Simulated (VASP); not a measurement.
# TaRu (Pm-3m) in VASP: further runs

The runs below take TaRu through relaxation of cell and atoms, single point, with LDA.

Everything below comes from runs of VASP 6.6.1. Logs are shortened: lines on timing, memory, paths and dates and some standing lists are left out, and cuts for length are marked.

### Step 1. The cell of the first run

Symmetry: Pm-3m, No. 221, cubic system. Conventional cell: a = 3.187 Å, b = 3.187 Å, c = 3.187 Å, α = 90.00°, β = 90.00°, γ = 90.00°. Within 3.6 Å of Ta (site symmetry m-3m) lie 8 Ru at 2.76 Å and 6 Ta at 3.19 Å. Ru (site symmetry m-3m) has 8 Ta at 2.76 Å and 6 Ru at 3.19 Å within 3.6 Å.

### Step 2. Relaxation of cell and atoms, LDA

Contents of INCAR:

```
ALGO = Normal ; EDIFF = 1E-7
EDIFFG = -0.002 ; ENCUT = 500
GGA = CA ; GGA_COMPAT = False
IBRION = 2 ; ISIF = 3
ISMEAR = -1 ; LASPH = True
LCHARG = False ; LREAL = False
LWAVE = False ; NELM = 120
NELMIN = 4 ; NSW = 100
PREC = Accurate ; SIGMA = 0.05
```

Contents of KPOINTS:

```
k-points
0
Gamma
  10 10 10
```

Contents of POSCAR:

```
TaRu
1.0
    3.1870000000      0.0000000000      0.0000000000
    0.0000000000      3.1870000000      0.0000000000
    0.0000000000      0.0000000000      3.1870000000
Ta Ru
1 1
Direct
    0.5000000000      0.5000000000      0.5000000000
    0.0000000000      0.0000000000      0.0000000000
```

Potentials or basis: VASP PAW LDA potentials, release 64 (Ta_pv, Ru_pv).

Command:

```sh
$ cat potpaw_LDA.64/Ta_pv/POTCAR potpaw_LDA.64/Ru_pv/POTCAR > POTCAR
$ mpirun -np 1 vasp_std > vasp.out
```

OUTCAR:

```text
EDIFF = 1E-7
   EDIFFG = -0.002
   ENCUT = 500
   GGA = CA
   IBRION = 2
   ISIF = 3
   ISMEAR = -1
   LASPH = True
   LREAL = False
   NELM = 120
   NELMIN = 4
   NSW = 100
   PREC = Accurate

 ion  position               nearest neighbor table
   1  0.500  0.500  0.500-   2 2.76   2 2.76   2 2.76   2 2.76   2 2.76   2 2.76   2 2.76   2 2.76

   2  0.000  0.000  0.000-   1 2.76   1 2.76   1 2.76   1 2.76   1 2.76   1 2.76   1 2.76   1 2.76

  LATTYP: Found a simple cubic cell.
 ALAT       =     3.1870000000

  Lattice vectors:

 A1 = (   3.1870000000,   0.0000000000,   0.0000000000)
 A2 = (   0.0000000000,   3.1870000000,   0.0000000000)
 A3 = (   0.0000000000,   0.0000000000,   3.1870000000)

Analysis of symmetry for initial positions (statically):
=====================================================================
 Subroutine PRICEL returns:
 Original cell was already a primitive cell.

 Routine SETGRP: Setting up the symmetry group for a
 simple cubic supercell.

 Subroutine GETGRP returns: Found 48 space group operations
 (whereof 48 operations were pure point group operations)
 out of a pool of 48 trial point group operations.

The static configuration has the point symmetry O_h .

Analysis of symmetry for dynamics (positions and initial velocities):
=====================================================================
 Subroutine PRICEL returns:
 Original cell was already a primitive cell.

 Routine SETGRP: Setting up the symmetry group for a
 simple cubic supercell.

 Subroutine GETGRP returns: Found 48 space group operations
 (whereof 48 operations were pure point group operations)
 out of a pool of 48 trial point group operations.

The dynamic configuration has the point symmetry O_h .

 Subroutine INISYM returns: Found 48 space group operations
 (whereof 48 operations are pure point group operations),
 and found     1 'primitive' translations

----------------------------------------------------------------------------------------

                                     Primitive cell

  volume of cell :      32.3703

  direct lattice vectors                    reciprocal lattice vectors
     3.187000000  0.000000000  0.000000000     0.313774710  0.000000000  0.000000000
     0.000000000  3.187000000  0.000000000     0.000000000  0.313774710  0.000000000
     0.000000000  0.000000000  3.187000000     0.000000000  0.000000000  0.313774710

  length of vectors
     3.187000000  3.187000000  3.187000000     0.313774710  0.313774710  0.313774710

  position of ions in fractional coordinates (direct lattice)
     0.500000000  0.500000000  0.500000000
     0.000000000  0.000000000  0.000000000

  ion indices of the primitive-cell ions
   primitive index   ion index
                 1           1
                 2           2

----------------------------------------------------------------------------------------

 KPOINTS: k-points

Automatic generation of k-mesh.
 Grid dimensions read from file:
 generate k-points for:   10   10   10

 Generating k-lattice:

  Cartesian coordinates                     Fractional coordinates (reciprocal lattice)
     0.031377471  0.000000000  0.000000000     0.100000000  0.000000000  0.000000000
     0.000000000  0.031377471  0.000000000     0.000000000  0.100000000  0.000000000
     0.000000000  0.000000000  0.031377471     0.000000000  0.000000000  0.100000000

  Length of vectors
     0.031377471  0.031377471  0.031377471

  Shift w.r.t. Gamma in fractional coordinates (k-lattice)
     0.000000000  0.000000000  0.000000000

 Subroutine IBZKPT returns following result:
 ===========================================

 Found     56 irreducible k-points:

 Following reciprocal coordinates:
            Coordinates               Weight
  0.000000  0.000000  0.000000      1.000000
  0.100000  0.000000  0.000000      6.000000
  0.200000  0.000000  0.000000      6.000000
  0.300000  0.000000  0.000000      6.000000
  0.400000  0.000000  0.000000      6.000000
  0.500000  0.000000  0.000000      3.000000
[... 16 lines left out ...]
  0.200000  0.100000  0.100000     24.000000
  0.300000  0.100000  0.100000     24.000000
 [... further k-points ...]
   k-points           NKPTS =     56   k-points in BZ     NKDIM =     56   number of bands    NBANDS=     16
   number of dos      NEDOS =    301   number of ions     NIONS =      2
   total plane-waves  NPLWV =  13824
   dimension x,y,z NGX =    24 NGY =   24 NGZ =   24
   dimension x,y,z NGXF=    48 NGYF=   48 NGZF=   48
   ions per type =               1   1
   NGX,Y,Z   is equivalent  to a cutoff of  12.52, 12.52, 12.52 a.u.
   NGXF,Y,Z  is equivalent  to a cutoff of  25.04, 25.04, 25.04 a.u.
 SYSTEM =  unknown system
   PREC   = accura    normal or accurate (medium, high low for compatibility)
   ISTART =      0    job   : 0-new  1-cont  2-samecut
   ICHARG =      2    charge: 1-file 2-atom 10-const
   ISPIN  =      1    spin polarized calculation?
   LNONCOLLINEAR =      F non collinear calculations
   LSORBIT =      F    spin-orbit coupling
   LASPH  =      T    aspherical Exc in radial PAW
   ENCUT  =  500.0 eV  36.75 Ry    6.06 a.u.   5.81  5.81  5.81*2*pi/ulx,y,z
   NELM   =    120;   NELMIN=  4; NELMDL= -5     # of ELM steps
   EDIFF  = 0.1E-06   stopping-criterion for ELM
   LREAL  =      F    real-space projection
   EDIFFG = -.2E-02   stopping-criterion for IOM
   NSW    =    100    number of steps for IOM
   IBRION =      2    ionic relax: 0-MD 1-quasi-New 2-CG
   NFREE  =      1    steps in history (QN), initial steepest desc. (CG)
   ISIF   =      3    stress and relaxation
   ISYM   =      2    0-nonsym 1-usesym 2-fastsym
   POTIM  = 0.5000    time-step for ionic-motion
   TEBEG  =    0.0;   TEEND  =   0.0 temperature during run
   PSTRESS=    0.0 pullay stress
   NELECT =      25.0000    total number of electrons
   NUPDOWN=      -1.0000    fix difference up-down
   EMIN   =  10.00;   EMAX   =-10.00  energy-range for DOS
   EFERMI =   0.00;   METHOD = LEGACY
   ISMEAR =    -1;   SIGMA  =   0.05  broadening in eV -4-tet -1-fermi 0-gaus
   EFERMI_NEDOS =   21; number of points for ismear=-14 and -15
   IALGO  =     38    algorithm
   IMIX   =      4    mixing-type and parameters
     AMIX     =   0.40;   BMIX     =  1.00
     AMIX_MAG =   1.60;   BMIX_MAG =  1.00
  volume/ion in A,a.u.               =      16.19       109.22
  Fermi-wavevector in a.u.,A,eV,Ry     =   1.502010  2.838387 30.695199  2.256033
  Thomas-Fermi vector in A             =   2.613306
   LORBIT       =      0    0 simple, 1 ext, 2 COOP (PROOUT), +10 PAW based schemes
   GGA     = CA    functional components
   LHFCALC =     F    Hartree Fock is set to
   AEXX    =    0.0000 exact exchange contribution
   IVDW    =     0    specifies the selected vdW correction
   LEPSILON=     F    determine dielectric tensor
   LRPA    =     F    only Hartree local field effects (RPA)
 conjugate gradient relaxation of ions
 non-spin polarized calculation
  energy-cutoff  :      500.00
  volume of cell :       32.37
 maximum number of plane-waves:       840
 NGX is ok and might be reduce to    24

--------------------------------------- Ionic step        1  -------------------------------------------

 number of electron      24.9999993 magnetization

 Free energy of the ion-electron system (eV)
  ---------------------------------------------------
  ext. energy  EPLUGINS =         0.00000000
  ---------------------------------------------------
  free energy    TOTEN  =       -23.91558758 eV

  energy without entropy =      -23.88932921  energy(sigma->0) =      -23.90245840

------------------------ aborting loop because EDIFF is reached ----------------------------------------

  FORCE on cell =-STRESS in cart. coord.  units (eV):
  Direction    XX          YY          ZZ          XY          YZ          ZX
  --------------------------------------------------------------------------------------
  -------------------------------------------------------------------------------------
  Total       -3.1044879     -3.1044879     -3.1044879      0.0000000      0.0000000     -0.0000000
  in kB     -153.6577125   -153.6577125   -153.6577125      0.0000000      0.0000000     -0.0000000
  external PRESSURE =    -153.6577125 kB  Pullay stress =       0.0000000 kB
[... 23 lines left out ...]
--------------------------------------- Ionic step        2  -------------------------------------------

 number of electron      25.0000003 magnetization

 E-fermi :  12.5599     XC(G=0): -14.6854

 val. band max:       12.5544009134   @ k =   0.5000   0.2000   0.1000
 cond. band min:      12.5722278533   @ k =   0.3000   0.2000   0.1000
 fundamental gap:      0.0178269398
 Fermi energy:        12.5598596328

 k-point     1 :       0.0000    0.0000    0.0000
  band No.  band energies     occupation
      1     -30.9598      2.00000
      2     -30.9598      2.00000
      3     -30.9598      2.00000
      4     -21.9098      2.00000
      5     -21.9098      2.00000
      6     -21.9098      2.00000
[... 433 lines left out ...]
      3     -30.9461      2.00000
      4     -22.4069      2.00000
      5     -21.9913      2.00000
      6     -21.9793      2.00000
[... 8 lines left out ...]
     15      13.8719      0.00000
     16      14.4578      0.00000

 [... further k-points ...]

------------------------ aborting loop because EDIFF is reached ----------------------------------------

  FORCE on cell =-STRESS in cart. coord.  units (eV):
  Direction    XX          YY          ZZ          XY          YZ          ZX
  --------------------------------------------------------------------------------------
  -------------------------------------------------------------------------------------
  Total       11.3707744     11.3707744     11.3707744      0.0000000      0.0000000     -0.0000000
  in kB      710.8310267    710.8310267    710.8310267      0.0000000      0.0000000     -0.0000000
  external PRESSURE =     710.8310267 kB  Pullay stress =       0.0000000 kB
[... 167 lines left out ...]
--------------------------------------- Ionic step        7  -------------------------------------------

 number of electron      24.9999998 magnetization

 Free energy of the ion-electron system (eV)
  ---------------------------------------------------
  ext. energy  EPLUGINS =         0.00000000
  ---------------------------------------------------
  free energy    TOTEN  =       -24.01306386 eV

  energy without entropy =      -23.98807461  energy(sigma->0) =      -24.00056924

 E-fermi :   9.9810     XC(G=0): -13.6926

 val. band max:        9.9768553061   @ k =   0.2000   0.0000   0.0000
 cond. band min:       9.9815241798   @ k =   0.5000   0.4000   0.1000
 fundamental gap:      0.0046688738
 Fermi energy:         9.9809745002

 k-point     1 :       0.0000    0.0000    0.0000
  band No.  band energies     occupation
      1     -33.0858      2.00000
      2     -33.0858      2.00000
      3     -33.0858      2.00000
      4     -24.7656      2.00000
      5     -24.7656      2.00000
      6     -24.7656      2.00000
[... 433 lines left out ...]
      3     -33.0816      2.00000
      4     -25.0267      2.00000
      5     -24.8001      2.00000
      6     -24.7969      2.00000
[... 8 lines left out ...]
     15      11.1041      0.00000
     16      11.4749      0.00000

 [... further k-points ...]

------------------------ aborting loop because EDIFF is reached ----------------------------------------

  FORCE on cell =-STRESS in cart. coord.  units (eV):
  Direction    XX          YY          ZZ          XY          YZ          ZX
  --------------------------------------------------------------------------------------
  -------------------------------------------------------------------------------------
  Total       -0.0008286     -0.0008286     -0.0008286     -0.0000000     -0.0000000      0.0000000
  in kB       -0.0436028     -0.0436028     -0.0436028     -0.0000000     -0.0000000      0.0000000
  external PRESSURE =      -0.0436028 kB  Pullay stress =       0.0000000 kB
[... 17 lines left out ...]
  FREE ENERGIE OF THE ION-ELECTRON SYSTEM (eV)
  ---------------------------------------------------
  free  energy   TOTEN  =       -24.0130638624 eV

  energy  without entropy=      -23.9880746130  energy(sigma->0) =      -24.00056924

 reached required accuracy - stopping structural energy minimisation
```

Wall time 1.8 min (1 thread of Intel Xeon 8481C, shared host); peak memory 0.16 GiB.

What came out:

```
Free energy                           : -24.0131 eV
Relaxed volume                        : 15.22 Å³/atom
Relaxed cell                          : a = 3.123 Å, b = 3.123 Å, c = 3.123 Å, α = 90.00°, β = 90.00°, γ = 90.00°
Space group after relaxing (to 0.1 Å) : Pm-3m (No. 221)
Energy gained by relaxing             : 48.7 meV/atom
Ionic steps                           : 7
Pressure after relaxing               : 0.0 GPa
Band gap on the k mesh                : zero (an odd number of electrons rules out a gap without spin polarisation)
```

The path:
```
step  energy change (eV)  largest force (eV/Å)  pressure (GPa)  volume (Å³)
   1              0.0000                0.0000          -15.37        32.37
   2              0.8233                0.0000           71.08        25.63
   3             -0.0970                0.0000           -1.18        30.58
   4             -0.0974                0.0000           -0.29        30.48
   5             -0.0975                0.0000            0.05        30.44
   6             -0.0975                0.0000           -0.13        30.46
   7             -0.0975                0.0000            0.00        30.45
```

Final structure:
```
Ta Ru
1.0
     3.12256    0.00000    0.00000
     0.00000    3.12256    0.00000
     0.00000    0.00000    3.12256
Ta Ru
1 1
Direct
  0.50000 0.50000 0.50000
  0.00000 0.00000 0.00000
```

Levels at points of the mesh, in eV from the Fermi level:
```
           k point  band 8  band 9  band 10  band 11  band 12  band 13  band 14  band 15  band 16
(0.00, 0.00, 0.00)   -6.32   -6.32    -2.53    -2.53    -2.53     1.02     1.02     4.31     4.31
(0.50, 0.00, 0.00)   -4.81   -4.17    -2.62    -2.49    -2.49    -1.46    -0.10    -0.10     0.94
(0.50, 0.50, 0.00)   -6.31   -4.36    -4.36    -0.37     0.10     0.74     0.74     1.69     4.63
(0.50, 0.50, 0.50)   -3.89   -3.89    -3.13    -3.13    -3.13    -0.29    -0.29     4.48     4.48
```

Caveat: spin-orbit coupling is left out, which moves the levels of the heavy elements.

### Step 3. Single point, LDA

This run uses another cell than the first one, of 15.17 Å³/atom.

Contents of INCAR:

```
PREC = Accurate
ENCUT = 500
EDIFF = 1E-6
ISMEAR = -1
SIGMA = 0.05
LREAL = F
LASPH = T
NELM = 120
ALGO = Normal
ISIF = 2
LWAVE = F
LCHARG = F
GGA = CA
NBANDS = 20
ISYM = 0
GGA_COMPAT = F
```

Contents of KPOINTS:

```
regular mesh
0
Gamma
  10 10 10
```

Contents of POSCAR:

```
TaRu
1.0
    3.1187681422      0.0000000000      0.0000000000
    0.0000000000      3.1187681422      0.0000000000
    0.0000000000      0.0000000000      3.1187681422
Ta Ru
1 1
Direct
    0.5000000000      0.5000000000      0.5000000000
    0.0000000000      0.0000000000      0.0000000000
```

Potentials or basis: VASP PAW LDA potentials, release 64 (Ta_pv, Ru_pv).

Command:

```sh
$ cat potpaw_LDA.64/Ta_pv/POTCAR potpaw_LDA.64/Ru_pv/POTCAR > POTCAR
$ mpirun -np 1 vasp_std > vasp.out
```

Wall time 3.7 min (1 thread of Intel Xeon 8481C, shared host); peak memory 0.38 GiB.

The run converged. Its results:

```
Free energy            : -24.0117 eV
Pressure               : 1.1 GPa
Band gap on the k mesh : zero (an odd number of electrons rules out a gap without spin polarisation)
```

Levels at points of the mesh, in eV from the Fermi level:
```
           k point  band 8  band 9  band 10  band 11  band 12  band 13  band 14  band 15  band 16  band 17
(0.00, 0.00, 0.00)   -6.35   -6.35    -2.54    -2.54    -2.54     1.03     1.03     4.33     4.33     4.33
(0.50, 0.00, 0.00)   -4.83   -4.20    -2.63    -2.50    -2.50    -1.47    -0.10    -0.10     0.94     2.35
(0.00, 0.50, 0.00)   -4.83   -4.20    -2.63    -2.50    -2.50    -1.47    -0.10    -0.10     0.94     2.35
(0.00, 0.00, 0.50)   -4.83   -4.20    -2.63    -2.50    -2.50    -1.47    -0.10    -0.10     0.94     2.35
(0.50, 0.50, 0.00)   -6.34   -4.38    -4.38    -0.38     0.10     0.75     0.75     1.70     4.30     4.66
(0.00, 0.50, 0.50)   -6.34   -4.38    -4.38    -0.38     0.10     0.75     0.75     1.70     4.30     4.66
(0.50, 0.00, 0.50)   -6.34   -4.38    -4.38    -0.38     0.10     0.75     0.75     1.70     4.30     4.66
(0.50, 0.50, 0.50)   -3.90   -3.90    -3.15    -3.15    -3.15    -0.29    -0.29     4.50     4.50     7.42
```

Caveat: spin-orbit coupling is left out, which moves the levels of the heavy elements.
